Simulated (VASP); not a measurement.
# Pt (Fm-3m) in VASP: notebook

Runs on Pt. Level: revPBE. Tasks: single point.

All numbers are computed with VASP 6.6.1; they aren't measurements. Logs are shortened: lines on timing, memory, paths and dates and some standing lists are left out, and cuts for length are marked.

## Step 1: The cell of the first run

It takes space group Fm-3m (No. 225, cubic). The conventional cell has a = 3.819 Å, b = 3.819 Å, c = 3.819 Å, α = 90.00°, β = 90.00°, γ = 90.00°. Pt (site symmetry m-3m) has 12 Pt at 2.70 Å within 3.6 Å.

## Step 2: Single point, revPBE, collinear spin (13.93 Å³/atom)

File INCAR:

```
  PREC = Accurate
  ENCUT = 520
  EDIFF = 1E-7
  ISMEAR = -1
  SIGMA = 0.05
  LREAL = F
  LASPH = T
  NELM = 150
  ALGO = Normal
  ISIF = 2
  LWAVE = F
  LCHARG = F
  ISPIN = 2
  MAGMOM = 1
  LORBIT = 11
  LMAXMIX = 4
  GGA = RE
  NBANDS = 15
```

File KPOINTS:

```
regular mesh
0
Gamma
  22 22 22
```

File POSCAR:

```
Pt
1.0
    0.0000000000      1.9096900943      1.9096900943
    1.9096900943      0.0000000000      1.9096900943
    1.9096900943      1.9096900943      0.0000000000
Pt
1
Direct
    0.0000000000      0.0000000000      0.0000000000
```

Potentials or basis: VASP PAW PBE potentials, release 64 (Pt).

The run is started by

```bash
cat potpaw_PBE.64/Pt/POTCAR > POTCAR
mpirun -np 1 vasp_std > vasp.out
```

OUTCAR:

```text
PREC = Accurate
   ENCUT = 520
   EDIFF = 1E-7
   ISMEAR = -1
   LREAL = F
   LASPH = T
   NELM = 150
   ISIF = 2
   ISPIN = 2
   LORBIT = 11
   GGA = RE

 ion  position               nearest neighbor table
   1  0.000  0.000  0.000-

  LATTYP: Found a face centered cubic cell.
 ALAT       =     3.8193801886

  Lattice vectors:

 A1 = (   0.0000000000,   1.9096900943,   1.9096900943)
 A2 = (   1.9096900943,   0.0000000000,   1.9096900943)
 A3 = (   1.9096900943,   1.9096900943,   0.0000000000)

Analysis of symmetry for initial positions (statically):
=====================================================================
 Subroutine PRICEL returns:
 Original cell was already a primitive cell.

 Routine SETGRP: Setting up the symmetry group for a
 face centered cubic supercell.

 Subroutine GETGRP returns: Found 48 space group operations
 (whereof 48 operations were pure point group operations)
 out of a pool of 48 trial point group operations.

The static configuration has the point symmetry O_h .

Analysis of symmetry for dynamics (positions and initial velocities):
=====================================================================
 Subroutine PRICEL returns:
 Original cell was already a primitive cell.

 Routine SETGRP: Setting up the symmetry group for a
 face centered cubic supercell.

 Subroutine GETGRP returns: Found 48 space group operations
 (whereof 48 operations were pure point group operations)
 out of a pool of 48 trial point group operations.

The dynamic configuration has the point symmetry O_h .

Analysis of structural, dynamic, and magnetic symmetry:
=====================================================================
 Subroutine PRICEL returns:
 Original cell was already a primitive cell.

 Routine SETGRP: Setting up the symmetry group for a
 face centered cubic supercell.

 Subroutine GETGRP returns: Found 48 space group operations
 (whereof 48 operations were pure point group operations)
 out of a pool of 48 trial point group operations.

The overall configuration has the point symmetry O_h .

 Subroutine INISYM returns: Found 48 space group operations
 (whereof 48 operations are pure point group operations),
 and found     1 'primitive' translations

----------------------------------------------------------------------------------------

                                     Primitive cell

  volume of cell :      13.9290

  direct lattice vectors                    reciprocal lattice vectors
     0.000000000  1.909690094  1.909690094    -0.261822587  0.261822587  0.261822587
     1.909690094  0.000000000  1.909690094     0.261822587 -0.261822587  0.261822587
     1.909690094  1.909690094  0.000000000     0.261822587  0.261822587 -0.261822587

  length of vectors
     2.700709631  2.700709631  2.700709631     0.453490022  0.453490022  0.453490022

  position of ions in fractional coordinates (direct lattice)
[... 122 lines left out ...]
  ext. energy  EPLUGINS =         0.00000000
  ---------------------------------------------------
  free energy    TOTEN  =        -5.37044627 eV

  energy without entropy =       -5.35729623  energy(sigma->0) =       -5.36387125

 E-fermi :  12.9148     XC(G=0): -13.9384

 val. band max:       12.9108423145   @ k =  -0.4545   0.1364   0.0455
 cond. band min:      12.9162072357   @ k =   0.4091   0.2273   0.0000
 fundamental gap:      0.0053649212
 Fermi energy:        12.9147569067

 spin component 1

 k-point     1 :       0.0000    0.0000    0.0000
  band No.  band energies     occupation
      1       1.7979      1.00000
      2       8.6174      1.00000
      3       8.6174      1.00000
      4       8.6174      1.00000
      5      11.0671      1.00000
      6      11.0671      1.00000
      7      27.2699      0.00000
      8      32.7095      0.00000
      9      32.7095      0.00000
     10      32.7095      0.00000
     11      38.3489      0.00000
     12      45.3232      0.00000
     13      45.3232      0.00000
     14      45.3232      0.00000
[... 403 lines left out ...]
      4      11.4448      1.00000
      5      12.8631      0.73755
      6      13.5635      0.00000
      7      19.6404      0.00000
      8      27.0639      0.00000
      9      32.1870      0.00000
     10      32.6291      0.00000
     11      42.2144      0.00000
     12      42.7127      0.00000
     13      43.8251      0.00000
     14      45.5258      0.00000
     15      45.5688      0.00000

 [... further k-points ...]

 spin component 2

 k-point     1 :       0.0000    0.0000    0.0000
  band No.  band energies     occupation
      1       1.7979      1.00000
      2       8.6176      1.00000
      3       8.6176      1.00000
      4       8.6176      1.00000
      5      11.0673      1.00000
      6      11.0673      1.00000
      7      27.2699      0.00000
      8      32.7095      0.00000
      9      32.7095      0.00000
     10      32.7095      0.00000
     11      38.3488      0.00000
     12      45.3235      0.00000
     13      45.3235      0.00000
     14      45.3235      0.00000
[... 403 lines left out ...]
      4      11.4448      1.00000
      5      12.8633      0.73677
      6      13.5636      0.00000
      7      19.6406      0.00000
      8      27.0639      0.00000
      9      32.1871      0.00000
     10      32.6292      0.00000
     11      42.2145      0.00000
     12      42.7127      0.00000
     13      43.8251      0.00000
     14      45.5258      0.00000
     15      45.5686      0.00000

 [... further k-points ...]
[... 5 lines left out ...]
  --------------------------------------------------------------------------------------
  -------------------------------------------------------------------------------------
  Total        3.6582185      3.6582185      3.6582185      0.0000000      0.0000000     -0.0000000
  in kB      420.7862578    420.7862578    420.7862578      0.0000000      0.0000000     -0.0000000
  external PRESSURE =     420.7862578 kB  Pullay stress =       0.0000000 kB

 VOLUME and BASIS-vectors are now :
 -----------------------------------------------------------------------------
  energy-cutoff  :      520.00
  volume of cell :       13.93
      direct lattice vectors                 reciprocal lattice vectors
     0.000000000  1.909690094  1.909690094    -0.261822587  0.261822587  0.261822587
     1.909690094  0.000000000  1.909690094     0.261822587 -0.261822587  0.261822587
     1.909690094  1.909690094  0.000000000     0.261822587  0.261822587 -0.261822587

 POSITION                                       TOTAL-FORCE (eV/Angst)
 -----------------------------------------------------------------------------------
      0.00000      0.00000      0.00000         0.000000     -0.000000     -0.000000
 -----------------------------------------------------------------------------------
    total drift:                                0.000000      0.000000      0.000000

  FREE ENERGIE OF THE ION-ELECTRON SYSTEM (eV)
  ---------------------------------------------------
  free  energy   TOTEN  =        -5.3704462682 eV

  energy  without entropy=       -5.3572962258  energy(sigma->0) =       -5.36387125

 total charge

# of ion       s       p       d       tot
------------------------------------------
    1        0.686   0.724   8.126   9.536

 magnetization (x)

# of ion       s       p       d       tot
------------------------------------------
    1       -0.000  -0.000   0.000   0.000
```

OSZICAR:

```text
N       E                     dE             d eps       ncg     rms          rms(c)
DAV:   1     0.449851369456E+02    0.44985E+02   -0.47739E+03 19776   0.590E+02
DAV:   2    -0.484414893247E+01   -0.49829E+02   -0.47670E+02 26771   0.159E+02
DAV:   3    -0.561361424745E+01   -0.76947E+00   -0.76633E+00 25966   0.177E+01
DAV:   4    -0.561569793566E+01   -0.20837E-02   -0.20834E-02 23699   0.108E+00
DAV:   5    -0.561570824960E+01   -0.10314E-04   -0.10311E-04 25824   0.635E-02    0.167E+01
DAV:   6    -0.541602999930E+01    0.19968E+00   -0.46502E-01 28367   0.441E+00    0.932E+00
DAV:   7    -0.537333495231E+01    0.42695E-01   -0.14800E-01 28444   0.229E+00    0.504E+00
DAV:   8    -0.537216373934E+01    0.11712E-02   -0.28890E-03 25675   0.343E-01    0.155E+00
DAV:   9    -0.537019754110E+01    0.19662E-02   -0.33857E-03 26232   0.389E-01    0.249E-01
DAV:  10    -0.537043917236E+01   -0.24163E-03   -0.23797E-04 26225   0.970E-02    0.390E-02
DAV:  11    -0.537044366922E+01   -0.44969E-05   -0.62985E-06 26251   0.177E-02    0.181E-02
DAV:  12    -0.537044596493E+01   -0.22957E-05   -0.47205E-06 25540   0.115E-02    0.709E-03
DAV:  13    -0.537044620322E+01   -0.23829E-06   -0.64743E-08 24359   0.189E-03    0.241E-03
DAV:  14    -0.537044626824E+01   -0.65024E-07   -0.16113E-08 19913   0.661E-04
   1 F= -.53704463E+01 E0= -.53638712E+01  d E =-.131500E-01  mag=     0.0000
```

Wall time 56 s (1 thread of Intel Xeon 6975P-C (Granite Rapids), shared host); peak memory 0.21 GiB.

Results:

```yaml
Free_energy: -5.3704 eV
Pressure: 42.1 GPa
Band_gap_on_the_k_mesh: zero (filled and empty bands overlap)
Net_moment: 0.00 μB per cell
Valence_electrons_inside_the_program's_atomic_spheres: Pt 9.54
```

Levels at points of the mesh, in eV from the Fermi level:
Spin up:
```csv
k point,band 2,band 3,band 4,band 5,band 6,band 7,band 8,band 9
"(0.00, 0.00, 0.00)",-4.30,-4.30,-4.30,-1.85,-1.85,14.36,19.79,19.79
"(0.50, 0.00, 0.00)",-4.38,-4.38,-0.78,0.07,0.07,6.52,13.96,19.52
"(0.50, 0.50, 0.00)",-7.49,0.03,0.59,0.59,1.65,9.83,11.66,11.66
```
Spin down:
```
           k point  band 2  band 3  band 4  band 5  band 6  band 7  band 8  band 9
(0.00, 0.00, 0.00)   -4.30   -4.30   -4.30   -1.85   -1.85   14.36   19.79   19.79
(0.50, 0.00, 0.00)   -4.38   -4.38   -0.78    0.07    0.07    6.52   13.96   19.52
(0.50, 0.50, 0.00)   -7.49    0.03    0.59    0.59    1.65    9.83   11.66   11.66
```

Caveat: the cell stands under pressure; the PAW data sets were made with another functional, which shifts forces and pressure a little; spin-orbit coupling is left out, which moves the levels of the heavy elements.

## Step 3: Single point, revPBE, collinear spin (14.56 Å³/atom)

This run uses another cell than the first one, of 14.56 Å³/atom.

File INCAR:

```
  ALGO = Normal
  EDIFF = 1E-7
  ENCUT = 520
  GGA = RE
  ISIF = 2
  ISMEAR = -1
  ISPIN = 2
  LASPH = True
  LCHARG = True
  LELF = True
  LMAXMIX = 4
  LORBIT = 11
  LREAL = False
  LVHAR = True
  LWAVE = False
  MAGMOM = 1
  NBANDS = 15
  NELM = 150
  PREC = Accurate
  SIGMA = 0.05
```

File KPOINTS:

```
k-points
0
Gamma
  22 22 22
```

File POSCAR:

```
Pt
1.0
    0.0000000000      1.9381971344      1.9381971344
    1.9381971344      0.0000000000      1.9381971344
    1.9381971344      1.9381971344      0.0000000000
Pt
1
Direct
    0.0000000000      0.0000000000      0.0000000000
```

Potentials or basis: VASP PAW PBE potentials, release 64 (Pt).

The run is started by

```bash
cat potpaw_PBE.64/Pt/POTCAR > POTCAR
mpirun -np 1 vasp_std > vasp.out
```

OUTCAR:

```text
EDIFF = 1E-7
   ENCUT = 520
   GGA = RE
   ISIF = 2
   ISMEAR = -1
   ISPIN = 2
   LASPH = True
   LORBIT = 11
   LREAL = False
   NELM = 150
   PREC = Accurate

 ion  position               nearest neighbor table
   1  0.000  0.000  0.000-

  LATTYP: Found a face centered cubic cell.
 ALAT       =     3.8763942688

  Lattice vectors:

 A1 = (   0.0000000000,   1.9381971344,   1.9381971344)
 A2 = (   1.9381971344,   0.0000000000,   1.9381971344)
[... 1068 lines left out ...]
 [... further k-points ...]
[... 5 lines left out ...]
  --------------------------------------------------------------------------------------
  -------------------------------------------------------------------------------------
  Total        2.1948912      2.1948912      2.1948912      0.0000000      0.0000000      0.0000000
  in kB      241.4903306    241.4903306    241.4903306      0.0000000      0.0000000      0.0000000
  external PRESSURE =     241.4903306 kB  Pullay stress =       0.0000000 kB

 VOLUME and BASIS-vectors are now :
 -----------------------------------------------------------------------------
  energy-cutoff  :      520.00
  volume of cell :       14.56
      direct lattice vectors                 reciprocal lattice vectors
     0.000000000  1.938197134  1.938197134    -0.257971695  0.257971695  0.257971695
     1.938197134  0.000000000  1.938197134     0.257971695 -0.257971695  0.257971695
     1.938197134  1.938197134  0.000000000     0.257971695  0.257971695 -0.257971695

 POSITION                                       TOTAL-FORCE (eV/Angst)
 -----------------------------------------------------------------------------------
      0.00000      0.00000      0.00000         0.000000      0.000000      0.000000
 -----------------------------------------------------------------------------------
    total drift:                                0.000000     -0.000000     -0.000000

  FREE ENERGIE OF THE ION-ELECTRON SYSTEM (eV)
  ---------------------------------------------------
  free  energy   TOTEN  =        -5.5004047358 eV

  energy  without entropy=       -5.4862264056  energy(sigma->0) =       -5.49331557

 total charge

# of ion       s       p       d       tot
------------------------------------------
    1        0.659   0.660   8.079   9.399

 magnetization (x)

# of ion       s       p       d       tot
------------------------------------------
    1        0.000   0.000   0.000   0.000
```

stdout:

```text
POSCAR found type information on POSCAR Pt
 POSCAR found :  1 types and       1 ions
 scaLAPACK will be used
 -----------------------------------------------------------------------------
|                                                                             |
|                                                                             |
|     You enforced a specific xc type in the INCAR file but a different       |
|     I HOPE YOU KNOW WHAT YOU ARE DOING!                                     |
|                                                                             |
 -----------------------------------------------------------------------------

 LDA part: xc-table for (Slater+PW92), standard interpolation
 POSCAR, INCAR and KPOINTS ok, starting setup
 FFT: planning ... GRIDC
 FFT: planning ... GRID_SOFT
 FFT: planning ... GRID
 WAVECAR not read
 entering main loop
```

It took 54 s on 1 thread of Intel Xeon 6975P-C (Granite Rapids), shared host; peak memory 0.21 GiB.

What came out:

* Free energy: -5.5004 eV
* Pressure: 24.1 GPa
* Band gap on the k mesh: zero (filled and empty bands overlap)
* Net moment: 0.00 μB per cell
* Valence electrons inside the program's atomic spheres: Pt 9.40

Levels at points of the mesh, in eV from the Fermi level:
Spin up:
```csv
k point,band 3,band 4,band 5,band 6,band 7,band 8
"(0.00, 0.00, 0.00)",-4.00,-4.00,-1.72,-1.72,14.52,19.70
"(0.50, 0.00, 0.00)",-4.07,-0.59,0.05,0.05,6.15,14.11
"(0.50, 0.50, 0.00)",0.02,0.54,0.54,1.74,9.31,11.53
```
Spin down:
```csv
k point,band 3,band 4,band 5,band 6,band 7,band 8
"(0.00, 0.00, 0.00)",-4.00,-4.00,-1.72,-1.72,14.52,19.70
"(0.50, 0.00, 0.00)",-4.07,-0.59,0.05,0.05,6.15,14.11
"(0.50, 0.50, 0.00)",0.02,0.54,0.54,1.74,9.31,11.53
```

Caveat: the cell stands under pressure; the PAW data sets were made with another functional, which shifts forces and pressure a little; spin-orbit coupling is left out, which moves the levels of the heavy elements.

(Part 1 of 2 ends here.)
